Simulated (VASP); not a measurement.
# Cr (Cmcm) in VASP: further runs

Cr is run at these levels: PBEsol; tasks: single point.

All numbers are computed with VASP 6.6.1; they aren't measurements. Logs are shortened: lines on timing, memory, paths and dates and some standing lists are left out, and cuts for length are marked.

## 1. The cell of the first run

The structure is orthorhombic, space group Cmcm (No. 63). The conventional cell has a = 2.294 Å, b = 4.934 Å, c = 4.064 Å, α = 90.00°, β = 90.00°, γ = 90.00°. Within 3.0 Å of Cr (site symmetry m2m) lie 12 Cr at 2.29 to 2.72 Å.

## 2. Single point, PBEsol

File INCAR:

```
  ALGO = Normal
  EDIFF = 1E-6
  ENCUT = 520
  GGA = PS
  ISIF = 2
  ISMEAR = -1
  LASPH = True
  LCHARG = False
  LREAL = False
  LWAVE = False
  NBANDS = 19
  NELM = 60
  PREC = Accurate
  SIGMA = 0.05
```

File KPOINTS:

```
k-points
0
Gamma
  13 13 7
```

File POSCAR:

```
Cr
1.0
    1.1470505050     -2.4670251200      0.0000000000
    1.1470505050      2.4670251200      0.0000000000
    0.0000000000      0.0000000000      4.0643107400
Cr
2
Direct
    0.8705325800      0.1294674200      0.7500000000
    0.1294674200      0.8705325800      0.2500000000
```

Potentials or basis: VASP PAW PBE potentials, release 64 (Cr_pv).

Launch:

```console
> cat potpaw_PBE.64/Cr_pv/POTCAR > POTCAR
> mpirun -np 1 vasp_std > vasp.out
```

OUTCAR:

```text
EDIFF = 1E-6
   ENCUT = 520
   GGA = PS
   ISIF = 2
   ISMEAR = -1
   LASPH = True
   LREAL = False
   NELM = 60
   PREC = Accurate

 ion  position               nearest neighbor table
   1  0.871  0.129  0.750-   2 2.40   2 2.40   2 2.62   2 2.62   2 2.62   2 2.62
   2  0.129  0.871  0.250-   1 2.40   1 2.40   1 2.62   1 2.62   1 2.62   1 2.62

  LATTYP: Found a base centered orthorhombic cell.
 ALAT       =     2.2941010100
 B/A-ratio  =     2.1507554456
 C/A-ratio  =     1.7716354782

  Lattice vectors:

 A1 = (   1.1470505050,  -2.4670251200,   0.0000000000)
 A2 = (   1.1470505050,   2.4670251200,   0.0000000000)
 A3 = (   0.0000000000,   0.0000000000,   4.0643107400)

Analysis of symmetry for initial positions (statically):
=====================================================================
 Subroutine PRICEL returns:
 Original cell was already a primitive cell.

 Routine SETGRP: Setting up the symmetry group for a
 base centered orthorhombic supercell.

 Subroutine GETGRP returns: Found  8 space group operations
 (whereof  4 operations were pure point group operations)
 out of a pool of  8 trial point group operations.

The static configuration has the point symmetry C_2h.
 The point group associated with its full space group is D_2h.

Analysis of symmetry for dynamics (positions and initial velocities):
=====================================================================
 Subroutine PRICEL returns:
 Original cell was already a primitive cell.

 Routine SETGRP: Setting up the symmetry group for a
 base centered orthorhombic supercell.

 Subroutine GETGRP returns: Found  8 space group operations
 (whereof  4 operations were pure point group operations)
 out of a pool of  8 trial point group operations.

The dynamic configuration has the point symmetry C_2h.
 The point group associated with its full space group is D_2h.

 Subroutine INISYM returns: Found  8 space group operations
 (whereof  4 operations are pure point group operations),
 and found     1 'primitive' translations

----------------------------------------------------------------------------------------

                                     Primitive cell

  volume of cell :      23.0024
[... 81 lines left out ...]
   ISTART =      0    job   : 0-new  1-cont  2-samecut
   ICHARG =      2    charge: 1-file 2-atom 10-const
   ISPIN  =      1    spin polarized calculation?
   LNONCOLLINEAR =      F non collinear calculations
   LSORBIT =      F    spin-orbit coupling
   LASPH  =      T    aspherical Exc in radial PAW
   ENCUT  =  520.0 eV  38.22 Ry    6.18 a.u.   5.06  5.06  7.56*2*pi/ulx,y,z
   NELM   =     60;   NELMIN=  2; NELMDL= -5     # of ELM steps
   EDIFF  = 0.1E-05   stopping-criterion for ELM
   LREAL  =      F    real-space projection
   EDIFFG = 0.1E-04   stopping-criterion for IOM
   NSW    =      0    number of steps for IOM
   IBRION =     -1    ionic relax: 0-MD 1-quasi-New 2-CG
   NFREE  =      0    steps in history (QN), initial steepest desc. (CG)
   ISIF   =      2    stress and relaxation
   ISYM   =      2    0-nonsym 1-usesym 2-fastsym
   POTIM  = 0.5000    time-step for ionic-motion
   TEBEG  =    0.0;   TEEND  =   0.0 temperature during run
   PSTRESS=    0.0 pullay stress
   NELECT =      24.0000    total number of electrons
   NUPDOWN=      -1.0000    fix difference up-down
   EMIN   =  10.00;   EMAX   =-10.00  energy-range for DOS
   EFERMI =   0.00;   METHOD = LEGACY
   ISMEAR =    -1;   SIGMA  =   0.05  broadening in eV -4-tet -1-fermi 0-gaus
   EFERMI_NEDOS =   21; number of points for ismear=-14 and -15
   IALGO  =     38    algorithm
   IMIX   =      4    mixing-type and parameters
     AMIX     =   0.40;   BMIX     =  1.00
     AMIX_MAG =   1.60;   BMIX_MAG =  1.00
  volume/ion in A,a.u.               =      11.50        77.61
  Fermi-wavevector in a.u.,A,eV,Ry     =   1.660431  3.137760 37.511698  2.757032
  Thomas-Fermi vector in A             =   2.747669
   LORBIT       =      0    0 simple, 1 ext, 2 COOP (PROOUT), +10 PAW based schemes
   GGA     = PS    functional components
   LHFCALC =     F    Hartree Fock is set to
   AEXX    =    0.0000 exact exchange contribution
   IVDW    =     0    specifies the selected vdW correction
   LEPSILON=     F    determine dielectric tensor
   LRPA    =     F    only Hartree local field effects (RPA)
 non-spin polarized calculation
  energy-cutoff  :      520.00
  volume of cell :       23.00
 maximum number of plane-waves:       646
   NGX = 11   NGY = 11   NGZ = 15

 number of electron      23.9999987 magnetization

 Free energy of the ion-electron system (eV)
  ---------------------------------------------------
  ext. energy  EPLUGINS =         0.00000000
  ---------------------------------------------------
  free energy    TOTEN  =       -19.81884275 eV

  energy without entropy =      -19.79503762  energy(sigma->0) =      -19.80694018

 E-fermi :  10.8471     XC(G=0): -13.8301

 val. band max:       10.8470862905   @ k =   0.3077   0.1538   0.1429
 cond. band min:      10.8501718685   @ k =  -0.4615   0.4615   0.4286
 fundamental gap:      0.0030855780
 Fermi energy:        10.8471151484

 k-point     1 :       0.0000    0.0000    0.0000
  band No.  band energies     occupation
      1     -32.4896      2.00000
      2     -31.9298      2.00000
      3     -31.6782      2.00000
      4     -31.5183      2.00000
      5     -31.4244      2.00000
      6     -31.4129      2.00000
[... 505 lines left out ...]
      6     -31.6216      2.00000
[... 11 lines left out ...]
     18      18.1814      0.00000
     19      18.1825      0.00000

 [... further k-points ...]

------------------------ aborting loop because EDIFF is reached ----------------------------------------

  FORCE on cell =-STRESS in cart. coord.  units (eV):
  Direction    XX          YY          ZZ          XY          YZ          ZX
  --------------------------------------------------------------------------------------
  -------------------------------------------------------------------------------------
  Total       -0.4212545     -0.7176591      0.1954430      0.0000000      0.0000000      0.0000000
  in kB      -29.3414873    -49.9868513     13.6131193      0.0000000      0.0000000      0.0000000
  external PRESSURE =     -21.9050731 kB  Pullay stress =       0.0000000 kB

 VOLUME and BASIS-vectors are now :
 -----------------------------------------------------------------------------
  energy-cutoff  :      520.00
  volume of cell :       23.00
      direct lattice vectors                 reciprocal lattice vectors
     1.147050505 -2.467025120  0.000000000     0.435900597 -0.202673250  0.000000000
     1.147050505  2.467025120  0.000000000     0.435900597  0.202673250  0.000000000
     0.000000000  0.000000000  4.064310740     0.000000000  0.000000000  0.246044179

 POSITION                                       TOTAL-FORCE (eV/Angst)
 -----------------------------------------------------------------------------------
      1.14705     -1.82823      3.04823         0.000000      0.179271      0.000000
      1.14705      1.82823      1.01608         0.000000     -0.179271     -0.000000
 -----------------------------------------------------------------------------------
    total drift:                               -0.000000     -0.000000      0.000000

  FREE ENERGIE OF THE ION-ELECTRON SYSTEM (eV)
  ---------------------------------------------------
  free  energy   TOTEN  =       -19.8188427500 eV

  energy  without entropy=      -19.7950376183  energy(sigma->0) =      -19.80694018
```

It took 40 s on 1 thread of AMD EPYC 9R45 (Zen 5), shared host; peak memory 0.15 GiB.

Results:

```
Free energy            : -19.8188 eV
Pressure               : -2.2 GPa
Largest force          : 0.179 eV/Å
Band gap on the k mesh : zero (bands 12 and 13 overlap by 0.64 eV)
```

Forces in eV/Å, atoms in the order of the input:
```
Cr   0.000  0.179  0.000
Cr   0.000 -0.179  0.000
```

Stress tensor (GPa, compression positive):
```
-2.93  0.00  0.00
 0.00 -5.00  0.00
 0.00  0.00  1.36
```

Caveat: the PAW data sets were made with another functional, which shifts forces and pressure a little; the run has no spin polarisation. Spin polarisation is off, so any magnetic state and its effect on volume and gap are missing.

## 3. Single point, PBEsol, collinear spin, zero start

File INCAR:

```
SYSTEM = Cr
PREC = Accurate
ENCUT = 520
EDIFF = 1E-6
ISMEAR = -1
SIGMA = 0.05
LREAL = .False.
LASPH = .True.
NELM = 150
ALGO = Normal
ISIF = 2
LWAVE = .False.
LCHARG = .True.
ISPIN = 2
MAGMOM = 0 0
LORBIT = 11
NUPDOWN = 0.0
LMAXMIX = 4
GGA = PS
LELF = .True.
LVHAR = .True.
NBANDS = 23
```

File KPOINTS:

```
Automatic mesh
0
Gamma
  11 11 6
  0 0 0
```

POSCAR is that of step 2.

Potentials or basis: VASP PAW PBE potentials, release 64 (Cr_pv).

Launch:

```console
> cat potpaw_PBE.64/Cr_pv/POTCAR > POTCAR
> mpirun -np 1 vasp_std > vasp.out
```

OUTCAR:

```text
SYSTEM = Cr
   PREC = Accurate
   ENCUT = 520
   EDIFF = 1E-6
   ISMEAR = -1
   LREAL = .False.
   LASPH = .True.
   NELM = 150
   ISIF = 2
   ISPIN = 2
   LORBIT = 11
   NUPDOWN = 0.0
   GGA = PS

 ion  position               nearest neighbor table
   1  0.871  0.129  0.750-   2 2.40   2 2.40   2 2.62   2 2.62   2 2.62   2 2.62
   2  0.129  0.871  0.250-   1 2.40   1 2.40   1 2.62   1 2.62   1 2.62   1 2.62

  LATTYP: Found a base centered orthorhombic cell.
 ALAT       =     2.2941010100
 B/A-ratio  =     2.1507554456
 C/A-ratio  =     1.7716354782

  Lattice vectors:

 A1 = (   1.1470505050,  -2.4670251200,   0.0000000000)
 A2 = (   1.1470505050,   2.4670251200,   0.0000000000)
 A3 = (   0.0000000000,   0.0000000000,   4.0643107400)

Analysis of symmetry for initial positions (statically):
=====================================================================
 Subroutine PRICEL returns:
 Original cell was already a primitive cell.

 Routine SETGRP: Setting up the symmetry group for a
 base centered orthorhombic supercell.

 Subroutine GETGRP returns: Found  8 space group operations
 (whereof  4 operations were pure point group operations)
 out of a pool of  8 trial point group operations.

The static configuration has the point symmetry C_2h.
 The point group associated with its full space group is D_2h.

Analysis of symmetry for dynamics (positions and initial velocities):
=====================================================================
 Subroutine PRICEL returns:
 Original cell was already a primitive cell.

 Routine SETGRP: Setting up the symmetry group for a
 base centered orthorhombic supercell.

 Subroutine GETGRP returns: Found  8 space group operations
 (whereof  4 operations were pure point group operations)
 out of a pool of  8 trial point group operations.

The dynamic configuration has the point symmetry C_2h.
 The point group associated with its full space group is D_2h.

Analysis of structural, dynamic, and magnetic symmetry:
[... 156 lines left out ...]
  ---------------------------------------------------
  free energy    TOTEN  =       -19.82319806 eV

  energy without entropy =      -19.79994830  energy(sigma->0) =      -19.81157318

 E-fermi :  10.8596     XC(G=0): -13.8305

 val. band max:       10.8595355155   @ k =   0.4545  -0.0000   0.1667
 cond. band min:      10.8772091580   @ k =   0.1818   0.0000   0.1667
 fundamental gap:      0.0176736425
 Fermi energy:        10.8595658655

 spin component 1

 k-point     1 :       0.0000    0.0000    0.0000
  band No.  band energies     occupation
      1     -32.4836      1.00000
      2     -31.9330      1.00000
      3     -31.6815      1.00000
      4     -31.5123      1.00000
      5     -31.4403      1.00000
      6     -31.4289      1.00000
[... 613 lines left out ...]
     22      23.4789      0.00000
     23      29.5445      0.00000

 [... further k-points ...]

 spin component 2

 k-point     1 :       0.0000    0.0000    0.0000
  band No.  band energies     occupation
      1     -32.4836      1.00000
      2     -31.9330      1.00000
      3     -31.6815      1.00000
      4     -31.5123      1.00000
      5     -31.4403      1.00000
      6     -31.4289      1.00000
[... 613 lines left out ...]
     22      23.4789      0.00000
     23      29.5445      0.00000

 [... further k-points ...]

------------------------ aborting loop because EDIFF is reached ----------------------------------------

  FORCE on cell =-STRESS in cart. coord.  units (eV):
  Direction    XX          YY          ZZ          XY          YZ          ZX
  --------------------------------------------------------------------------------------
  -------------------------------------------------------------------------------------
  Total       -0.4018035     -0.7252572      0.1096461      0.0000000     -0.0000000      0.0000000
  in kB      -27.9866729    -50.5160758      7.6371405      0.0000000     -0.0000000      0.0000000
  external PRESSURE =     -23.6218694 kB  Pullay stress =       0.0000000 kB

 VOLUME and BASIS-vectors are now :
 -----------------------------------------------------------------------------
  energy-cutoff  :      520.00
  volume of cell :       23.00
      direct lattice vectors                 reciprocal lattice vectors
     1.147050505 -2.467025120  0.000000000     0.435900597 -0.202673250  0.000000000
     1.147050505  2.467025120  0.000000000     0.435900597  0.202673250  0.000000000
     0.000000000  0.000000000  4.064310740     0.000000000  0.000000000  0.246044179

 POSITION                                       TOTAL-FORCE (eV/Angst)
 -----------------------------------------------------------------------------------
      1.14705     -1.82823      3.04823         0.000000      0.173292      0.000000
      1.14705      1.82823      1.01608         0.000000     -0.173292     -0.000000
 -----------------------------------------------------------------------------------
    total drift:                               -0.000000     -0.000000      0.000000

  FREE ENERGIE OF THE ION-ELECTRON SYSTEM (eV)
  ---------------------------------------------------
  free  energy   TOTEN  =       -19.8231980580 eV

  energy  without entropy=      -19.7999483036  energy(sigma->0) =      -19.81157318

 total charge

# of ion       s       p       d       tot
------------------------------------------
    1        0.435   6.394   4.279  11.108
    2        0.435   6.394   4.279  11.108
--------------------------------------------------
tot          0.869  12.788   8.558  22.216

 magnetization (x)

# of ion       s       p       d       tot
------------------------------------------
    1        0.000  -0.000  -0.000  -0.000
    2        0.000  -0.000  -0.000  -0.000
--------------------------------------------------
tot          0.000  -0.000  -0.000  -0.000
```

stdout:

```text
POSCAR found type information on POSCAR Cr
 POSCAR found :  1 types and       2 ions
 scaLAPACK will be used
 -----------------------------------------------------------------------------
|                                                                             |
|                                                                             |
|     You enforced a specific xc type in the INCAR file but a different       |
|     I HOPE YOU KNOW WHAT YOU ARE DOING!                                     |
|                                                                             |
 -----------------------------------------------------------------------------

 LDA part: xc-table for (Slater+PW92), standard interpolation
 POSCAR, INCAR and KPOINTS ok, starting setup
 FFT: planning ... GRIDC
 FFT: planning ... GRID_SOFT
 FFT: planning ... GRID
 WAVECAR not read
 entering main loop
```

Run time: 71 s. Hardware: 1 thread of AMD EPYC 9R45 (Zen 5), shared host; peak memory 0.19 GiB.

Results:

| Quantity | Value |
| --- | --- |
| Free energy | -19.8232 eV |
| Pressure | -2.4 GPa |
| Largest force | 0.173 eV/Å |
| Net moment | 0.00 μB per cell |
| Valence electrons inside the program's atomic spheres | Cr 11.11 |

Forces in eV/Å, atoms in the order of the input:
```
Cr   0.000  0.173  0.000
Cr   0.000 -0.173  0.000
```

Stress tensor (GPa, compression positive):
```
-2.80  0.00  0.00
 0.00 -5.05  0.00
 0.00  0.00  0.76
```

Caveat: the PAW data sets were made with another functional, which shifts forces and pressure a little; the total moment is fixed, so each spin has its own Fermi level.

## 4. Single point, PBEsol, collinear spin, ferromagnetic start

File INCAR:

```
PREC     = Accurate       # precision mode
ENCUT    = 520            # plane-wave cutoff, eV
EDIFF    = 1E-6           # SCF threshold, eV
ISMEAR   = -1             # smearing method
SIGMA    = 0.05           # smearing width, eV
LREAL    = False          # projectors in reciprocal space
LASPH    = True           # aspherical terms in the spheres
NELM     = 150            # most SCF steps
ALGO     = Normal         # electronic algorithm
ISIF     = 2              # what is computed and relaxed
LWAVE    = False          # write WAVECAR
LCHARG   = True           # write CHGCAR
ISPIN    = 2              # spin polarisation
MAGMOM   = 0.75 0.75      # initial moments
LORBIT   = 11             # projections on sites
NUPDOWN  = 1.5            # fixed moment
LMAXMIX  = 4              # l up to which the mixer works
GGA      = PS             # functional
LELF     = True           # ELF
LVHAR    = True         
NBANDS   = 23             # bands
```

File KPOINTS:

```
Automatic mesh
0
Gamma
  11 11 6
```

POSCAR is that of step 3.

Launch:

```console
> cat potpaw_PBE.64/Cr_pv/POTCAR > POTCAR
> mpirun -np 1 vasp_std > vasp.out
```

Wall time 67 s (1 thread of AMD EPYC 9R45 (Zen 5), shared host); peak memory 0.19 GiB.

Results (log left out):

```yaml
Free_energy: -19.6103 eV
Pressure: 1.0 GPa
Largest_force: 0.257 eV/Å
Net_moment: 1.50 μB per cell
Site_moments: Cr +0.71 μB
Valence_electrons_inside_the_program's_atomic_spheres: Cr 11.11
```

Forces in eV/Å, atoms in the order of the input:
```
Cr   0.000  0.257  0.000
Cr   0.000 -0.257  0.000
```

Stress tensor (GPa, compression positive):
```
 3.33  0.00  0.00
 0.00 -7.13  0.00
 0.00  0.00  6.70
```

Caveat: the PAW data sets were made with another functional, which shifts forces and pressure a little; the total moment is fixed, so each spin has its own Fermi level.

## 5. Single point, PBEsol, collinear spin, ferromagnetic start

File INCAR:

```
PREC = Accurate
ENCUT = 520
EDIFF = 1E-6
ISMEAR = -1
SIGMA = 0.05
LREAL = False
LASPH = True
NELM = 150
ALGO = Normal
ISIF = 2
LWAVE = False
LCHARG = False
ISPIN = 2
MAGMOM = 1.5 1.5
LORBIT = 11
NUPDOWN = 3.0
LMAXMIX = 4
GGA = PS
NBANDS = 23
```

File KPOINTS:

```
regular mesh
0
Gamma
  11 11 6
```

POSCAR is that of step 4.

Launch:

```console
> cat potpaw_PBE.64/Cr_pv/POTCAR > POTCAR
> mpirun -np 1 vasp_std > vasp.out
```

Run time: 82 s. Hardware: 1 thread of AMD EPYC 9R45 (Zen 5), shared host; peak memory 0.19 GiB.

Results (log left out):

```yaml
Free_energy: -18.9587 eV
Pressure: 12.1 GPa
Largest_force: 0.415 eV/Å
Net_moment: 3.00 μB per cell
Site_moments: Cr +1.42 μB
Valence_electrons_inside_the_program's_atomic_spheres: Cr 11.12
```

Forces in eV/Å, atoms in the order of the input:
```
Cr   0.000  0.415  0.000
Cr   0.000 -0.415  0.000
```

Stress tensor (GPa, compression positive):
```
28.29  0.00  0.00
 0.00 -6.93  0.00
 0.00  0.00 14.86
```

Caveat: the cell stands under pressure; the PAW data sets were made with another functional, which shifts forces and pressure a little; the total moment is fixed, so each spin has its own Fermi level.

## 6. Overview

| spin | fixed moment (μB) | k mesh | pressure (GPa) | moment (μB) | largest force (eV/Å) |
| --- | --- | --- | --- | --- | --- |
| off | - | 13 × 13 × 7 | -2.2 | - | 0.18 |
| collinear, zero start | 0.0 | 11 × 11 × 6 | -2.4 | 0.00 | 0.17 |
| collinear, ferromagnetic start | 1.5 | 11 × 11 × 6 | 1.0 | 1.50 | 0.26 |
| collinear, ferromagnetic start | 3.0 | 11 × 11 × 6 | 12.1 | 3.00 | 0.42 |

Alike in all rows: task single point; level PBEsol; potentials or basis VASP PAW PBE potentials, release 64 (Cr_pv); cell as given; cutoff (eV) 520; smearing fermi-dirac 0.05 eV.

Caveats: the PAW data sets were made with another functional, which shifts forces and pressure a little; the total moment is fixed, so each spin has its own Fermi level (at least some runs); the cell stands under pressure (at least some runs).

Total energies depend on the potentials used, so only differences within one code and one set of settings carry meaning.
